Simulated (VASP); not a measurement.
# LuH3 (I4/mmm) in VASP: single point with PBEsol

Aim: the single point of LuH3 with PBEsol.

All numbers are computed with VASP 6.6.1; they aren't measurements. Logs are shortened: lines on timing, memory, paths and dates and some standing lists are left out, and cuts for length are marked.

### Step 1. The cell of the first run

It takes space group I4/mmm (No. 139, tetragonal). The conventional cell has a = 3.411 Å, b = 3.411 Å, c = 5.183 Å, α = 90.00°, β = 90.00°, γ = 90.00°. Within 2.8 Å of Lu (site symmetry 4/mmm) lie 14 H at 2.14 to 2.59 Å. H (site symmetry -4m2) has 4 Lu at 2.14 Å and 10 H at 2.14 to 2.59 Å within 2.8 Å. Within 2.8 Å of H (site symmetry 4/mmm) lie 8 H at 2.14 Å and 6 Lu at 2.41 to 2.59 Å.

### Step 2. Single point, PBEsol

INCAR

```
SYSTEM = LuH3
PREC = Accurate ; ENCUT = 520
EDIFF = 1E-6 ; ISMEAR = 0
SIGMA = 0.02 ; LREAL = .False.
LASPH = .True. ; NELM = 100
ALGO = Normal ; ISIF = 2
LWAVE = .False. ; LCHARG = .True.
GGA = PS ; LELF = .True.
LVHAR = .True. ; NBANDS = 22
```

KPOINTS

```
regular mesh
0
Gamma
  8 8 9
  0 0 0
```

POSCAR

```
LuH3
1.0
   -1.7052574649      1.7052574649      2.5917218762
    1.7052574649     -1.7052574649      2.5917218762
    1.7052574649      1.7052574649     -2.5917218762
Lu H
1 3
Direct
    0.0000000000      0.0000000000      0.0000000000
    0.7500000000      0.2500000000      0.5000000000
    0.2500000000      0.7500000000      0.5000000000
    0.5000000000      0.5000000000      0.0000000000
```

Potentials or basis: VASP PAW PBE potentials, release 64 (Lu, H).

Started as:

```console
> cat potpaw_PBE.64/Lu/POTCAR potpaw_PBE.64/H/POTCAR > POTCAR
> mpirun -np 1 vasp_std > vasp.out
```

OUTCAR:

```text
SYSTEM = LuH3
   PREC = Accurate
   ENCUT = 520
   EDIFF = 1E-6
   ISMEAR = 0
   LREAL = .False.
   LASPH = .True.
   NELM = 100
   ISIF = 2
   GGA = PS

 ion  position               nearest neighbor table
   1  0.000  0.000  0.000-   2 2.14   3 2.14   2 2.14   3 2.14   2 2.14   3 2.14   2 2.14   3 2.14

   2  0.750  0.250  0.500-   1 2.14   1 2.14   1 2.14   1 2.14
   3  0.250  0.750  0.500-   1 2.14   1 2.14   1 2.14   1 2.14
   4  0.500  0.500  0.000-

  LATTYP: Found a body centered tetragonal cell.
 ALAT       =     3.4105149298
 C/A-ratio  =     1.5198419767

  Lattice vectors:

 A1 = (  -1.7052574649,   1.7052574649,   2.5917218762)
 A2 = (   1.7052574649,  -1.7052574649,   2.5917218762)
 A3 = (   1.7052574649,   1.7052574649,  -2.5917218762)

Analysis of symmetry for initial positions (statically):
=====================================================================
 Subroutine PRICEL returns:
 Original cell was already a primitive cell.

 Routine SETGRP: Setting up the symmetry group for a
 body centered tetragonal supercell.

 Subroutine GETGRP returns: Found 16 space group operations
 (whereof 16 operations were pure point group operations)
 out of a pool of 16 trial point group operations.

The static configuration has the point symmetry D_4h.

Analysis of symmetry for dynamics (positions and initial velocities):
=====================================================================
 Subroutine PRICEL returns:
 Original cell was already a primitive cell.

 Routine SETGRP: Setting up the symmetry group for a
 body centered tetragonal supercell.

 Subroutine GETGRP returns: Found 16 space group operations
 (whereof 16 operations were pure point group operations)
 out of a pool of 16 trial point group operations.

The dynamic configuration has the point symmetry D_4h.

 Subroutine INISYM returns: Found 16 space group operations
 (whereof 16 operations are pure point group operations),
 and found     1 'primitive' translations

----------------------------------------------------------------------------------------

                                     Primitive cell

  volume of cell :      30.1459

  direct lattice vectors                    reciprocal lattice vectors
    -1.705257465  1.705257465  2.591721876     0.000000000  0.293210855  0.192921935
     1.705257465 -1.705257465  2.591721876     0.293210855  0.000000000  0.192921935
     1.705257465  1.705257465 -2.591721876     0.293210855  0.293210855  0.000000000

  length of vectors
     3.540173488  3.540173488  3.540173488     0.350986437  0.350986437  0.414662768

  position of ions in fractional coordinates (direct lattice)
     0.000000000  0.000000000  0.000000000
     0.750000000  0.250000000  0.500000000
     0.250000000  0.750000000  0.500000000
     0.500000000  0.500000000  0.000000000

  ion indices of the primitive-cell ions
   primitive index   ion index
                 1           1
                 2           2
                 3           3
                 4           4

----------------------------------------------------------------------------------------

 KPOINTS: regular mesh

Automatic generation of k-mesh.
 Grid dimensions read from file:
 generate k-points for:    8    8    9

 Generating k-lattice:

  Cartesian coordinates                     Fractional coordinates (reciprocal lattice)
     0.000000000  0.036651357  0.024115242     0.125000000  0.000000000  0.000000000
     0.036651357  0.000000000  0.024115242     0.000000000  0.125000000  0.000000000
     0.032578984  0.032578984  0.000000000     0.000000000  0.000000000  0.111111111

  Length of vectors
     0.043873305  0.043873305  0.046073641

  Shift w.r.t. Gamma in fractional coordinates (k-lattice)
     0.000000000  0.000000000  0.000000000

 -----------------------------------------------------------------------------
|                                                                             |
|           W    W    AA    RRRRR   N    N  II  N    N   GGGG   !!!           |
|           W    W   A  A   R    R  NN   N  II  NN   N  G    G  !!!           |
|           W    W  A    A  R    R  N N  N  II  N N  N  G       !!!           |
|           W WW W  AAAAAA  RRRRR   N  N N  II  N  N N  G  GGG   !            |
|           WW  WW  A    A  R   R   N   NN  II  N   NN  G    G                |
|           W    W  A    A  R    R  N    N  II  N    N   GGGG   !!!           |
|                                                                             |
|     Your reciprocal lattice and k-lattice belong to different lattice       |
|     classes:                                                                |
|                                                                             |
|        The reciprocal lattice is body-centered tetragonal,                  |
|        whereas your k-lattice is base-centered monoclinic.                  |
|                                                                             |
|     Results are often still useful ...                                      |
|                                                                             |
 -----------------------------------------------------------------------------

 WARNING: IBZKPT: internal override: KBLOWUP is changed to .FALSE.
      ... skipping the blow-up phase ...

 Subroutine IBZKPT returns following result:
 ===========================================

 Found    165 irreducible k-points:

 Following reciprocal coordinates:
            Coordinates               Weight
  0.000000  0.000000  0.000000      1.000000
  0.125000  0.000000 -0.000000      4.000000
  0.250000  0.000000 -0.000000      4.000000
  0.375000  0.000000 -0.000000      4.000000
  0.500000  0.000000 -0.000000      2.000000
  0.125000  0.125000 -0.000000      2.000000
[... 16 lines left out ...]
  0.125000 -0.000000  0.111111      4.000000
  0.250000 -0.000000  0.111111      4.000000
 [... further k-points ...]
   k-points           NKPTS =    165   k-points in BZ     NKDIM =    165   number of bands    NBANDS=     22
   number of dos      NEDOS =    301   number of ions     NIONS =      4
   total plane-waves  NPLWV =  21952
   dimension x,y,z NGX =    28 NGY =   28 NGZ =   28
   dimension x,y,z NGXF=    56 NGYF=   56 NGZF=   56
   ions per type =               1   3
   NGX,Y,Z   is equivalent  to a cutoff of  13.15, 13.15, 13.15 a.u.
   NGXF,Y,Z  is equivalent  to a cutoff of  26.30, 26.30, 26.30 a.u.
 SYSTEM =  LuH3
   PREC   = accura    normal or accurate (medium, high low for compatibility)
   ISTART =      0    job   : 0-new  1-cont  2-samecut
   ICHARG =      2    charge: 1-file 2-atom 10-const
   ISPIN  =      1    spin polarized calculation?
   LNONCOLLINEAR =      F non collinear calculations
   LSORBIT =      F    spin-orbit coupling
   LASPH  =      T    aspherical Exc in radial PAW
   ENCUT  =  520.0 eV  38.22 Ry    6.18 a.u.   6.58  6.58  6.58*2*pi/ulx,y,z
   NELM   =    100;   NELMIN=  2; NELMDL= -5     # of ELM steps
   EDIFF  = 0.1E-05   stopping-criterion for ELM
   LREAL  =      F    real-space projection
   EDIFFG = 0.1E-04   stopping-criterion for IOM
   NSW    =      0    number of steps for IOM
   IBRION =     -1    ionic relax: 0-MD 1-quasi-New 2-CG
   NFREE  =      0    steps in history (QN), initial steepest desc. (CG)
   ISIF   =      2    stress and relaxation
   ISYM   =      2    0-nonsym 1-usesym 2-fastsym
   POTIM  = 0.5000    time-step for ionic-motion
   TEBEG  =    0.0;   TEEND  =   0.0 temperature during run
   PSTRESS=    0.0 pullay stress
   NELECT =      28.0000    total number of electrons
   NUPDOWN=      -1.0000    fix difference up-down
   EMIN   =  10.00;   EMAX   =-10.00  energy-range for DOS
   EFERMI =   0.00;   METHOD = LEGACY
   ISMEAR =     0;   SIGMA  =   0.02  broadening in eV -4-tet -1-fermi 0-gaus
   EFERMI_NEDOS =   21; number of points for ismear=-14 and -15
   IALGO  =     38    algorithm
   IMIX   =      4    mixing-type and parameters
     AMIX     =   0.40;   BMIX     =  1.00
     AMIX_MAG =   1.60;   BMIX_MAG =  1.00
  volume/ion in A,a.u.               =       7.54        50.86
  Fermi-wavevector in a.u.,A,eV,Ry     =   1.597294  3.018447 34.713179  2.551347
  Thomas-Fermi vector in A             =   2.694922
   LORBIT       =      0    0 simple, 1 ext, 2 COOP (PROOUT), +10 PAW based schemes
   GGA     = PS    functional components
   LHFCALC =     F    Hartree Fock is set to
   AEXX    =    0.0000 exact exchange contribution
   IVDW    =     0    specifies the selected vdW correction
   LEPSILON=     F    determine dielectric tensor
   LRPA    =     F    only Hartree local field effects (RPA)
 non-spin polarized calculation
 Gauss-broadening in eV      SIGMA  =   0.02
  energy-cutoff  :      520.00
  volume of cell :       30.15
 maximum number of plane-waves:       827
 NGX is ok and might be reduce to    28
   NGX = 13   NGY = 13   NGZ = 13

 number of electron      27.9999997 magnetization

 Free energy of the ion-electron system (eV)
  ---------------------------------------------------
  ext. energy  EPLUGINS =         0.00000000
  ---------------------------------------------------
  free energy    TOTEN  =       -17.06139924 eV

  energy without entropy =      -17.06131986  energy(sigma->0) =      -17.06135955

 E-fermi :   4.2249     XC(G=0): -11.9729

 val. band max:        4.2248518463   @ k =  -0.3750  -0.0000   0.4444
 cond. band min:       4.3929522236   @ k =   0.3750   0.0000   0.1111
 fundamental gap:      0.1681003773
 Fermi energy:         4.2249178356

 k-point     1 :       0.0000    0.0000    0.0000
  band No.  band energies     occupation
      1     -52.7813      2.00000
      2     -23.3054      2.00000
      3     -23.2654      2.00000
      4     -23.2654      2.00000
      5      -7.4617      2.00000
      6      -1.9084      2.00000
[... 14 lines left out ...]
     21      14.7379      0.00000
     22      14.7379      0.00000

 k-point     2 :       0.1250    0.0000   -0.0000
  band No.  band energies     occupation
      1     -52.7770      2.00000
      2     -23.3694      2.00000
      3     -23.3036      2.00000
      4     -23.2716      2.00000
      5      -7.0643      2.00000
      6      -1.9168      2.00000
[... 14 lines left out ...]
     21      15.6612      0.00000
     22      15.7711      0.00000

 k-point     3 :       0.2500    0.0000   -0.0000
  band No.  band energies     occupation
      1     -52.7665      2.00000
      2     -23.5720      2.00000
      3     -23.3395      2.00000
      4     -23.2867      2.00000
      5      -5.9999      2.00000
      6      -1.9460      2.00000
[... 14 lines left out ...]
     21      16.8984      0.00000
     22      17.9355      0.00000

 k-point     4 :       0.3750    0.0000   -0.0000
  band No.  band energies     occupation
      1     -52.7561      2.00000
      2     -23.7677      2.00000
      3     -23.3720      2.00000
      4     -23.3016      2.00000
      5      -4.6339      2.00000
      6      -2.0915      2.00000
[... 14 lines left out ...]
     21      15.9933      0.00000
     22      16.2967      0.00000

 k-point     5 :       0.5000    0.0000   -0.0000
  band No.  band energies     occupation
      1     -52.7517      2.00000
      2     -23.8463      2.00000
      3     -23.3853      2.00000
      4     -23.3078      2.00000
      5      -3.7368      2.00000
      6      -2.5218      2.00000
[... 417 lines left out ...]
 k-point    22 :       0.0000    0.0000    0.1111
  band No.  band energies     occupation
      1     -52.7763      2.00000
      2     -23.3393      2.00000
      3     -23.3239      2.00000
      4     -23.2948      2.00000
      5      -7.0217      2.00000
      6      -1.9221      2.00000
[... 14 lines left out ...]
     21      15.0829      0.00000
     22      17.0304      0.00000

 k-point    23 :       0.1250   -0.0000    0.1111
  band No.  band energies     occupation
      1     -52.7679      2.00000
      2     -23.5010      2.00000
      3     -23.3477      2.00000
      4     -23.3117      2.00000
      5      -6.2019      2.00000
      6      -1.9498      2.00000
[... 14 lines left out ...]
     21      15.6266      0.00000
     22      16.9883      0.00000

 k-point    24 :       0.2500   -0.0000    0.1111
  band No.  band energies     occupation
      1     -52.7572      2.00000
      2     -23.6984      2.00000
      3     -23.3809      2.00000
      4     -23.3312      2.00000
      5      -4.9175      2.00000
      6      -2.0268      2.00000
[... 14 lines left out ...]
     21      15.5521      0.00000
     22      17.9548      0.00000

 [... further k-points ...]
[... 5 lines left out ...]
  --------------------------------------------------------------------------------------
  -------------------------------------------------------------------------------------
  Total        0.0567960      0.0567960     -0.0272219      0.0000000      0.0000000     -0.0000000
  in kB        3.0185624      3.0185624     -1.4467750      0.0000000      0.0000000     -0.0000000
  external PRESSURE =       1.5301166 kB  Pullay stress =       0.0000000 kB

 VOLUME and BASIS-vectors are now :
 -----------------------------------------------------------------------------
  energy-cutoff  :      520.00
  volume of cell :       30.15
      direct lattice vectors                 reciprocal lattice vectors
    -1.705257465  1.705257465  2.591721876     0.000000000  0.293210855  0.192921935
     1.705257465 -1.705257465  2.591721876     0.293210855  0.000000000  0.192921935
     1.705257465  1.705257465 -2.591721876     0.293210855  0.293210855  0.000000000

 POSITION                                       TOTAL-FORCE (eV/Angst)
 -----------------------------------------------------------------------------------
      0.00000      0.00000      0.00000         0.000000     -0.000000     -0.000000
     -0.00000      1.70526      1.29586         0.000000      0.000000      0.000000
      1.70526     -0.00000      1.29586        -0.000000     -0.000000     -0.000000
      0.00000      0.00000      2.59172         0.000000     -0.000000     -0.000000
 -----------------------------------------------------------------------------------
    total drift:                               -0.000000     -0.000000     -0.000000

  FREE ENERGIE OF THE ION-ELECTRON SYSTEM (eV)
  ---------------------------------------------------
  free  energy   TOTEN  =       -17.0613992406 eV

  energy  without entropy=      -17.0613198570  energy(sigma->0) =      -17.06135955
```

Run time: 62 s. Hardware: 1 thread of Intel Xeon 6975P-C (Granite Rapids), shared host; peak memory 0.24 GiB.

Results:

* Free energy: -17.0614 eV
* Pressure: 0.2 GPa
* Band gap on the k mesh: zero (bands 14 and 15 overlap by 0.59 eV)

Stress tensor (GPa, compression positive):
```
 0.30  0.00  0.00
 0.00  0.30  0.00
 0.00  0.00 -0.14
```

Levels at points of the mesh, in eV from the Fermi level:
```csv
k point,band 10,band 11,band 12,band 13,band 14,band 15,band 16,band 17,band 18,band 19
"(0.00, 0.00, 0.00)",-5.71,-5.70,-5.70,-1.26,-0.03,0.50,0.50,0.81,3.48,3.72
"(0.50, 0.00, 0.00)",-5.74,-5.72,-5.70,-5.64,-0.89,-0.28,0.45,4.64,4.94,5.86
"(0.50, 0.50, 0.00)",-5.78,-5.74,-5.74,-5.74,-4.75,4.39,4.61,4.81,5.13,5.81
```

Caveat: the PAW data sets were made with another functional, which shifts forces and pressure a little; spin-orbit coupling is left out, which moves the levels of the heavy elements.
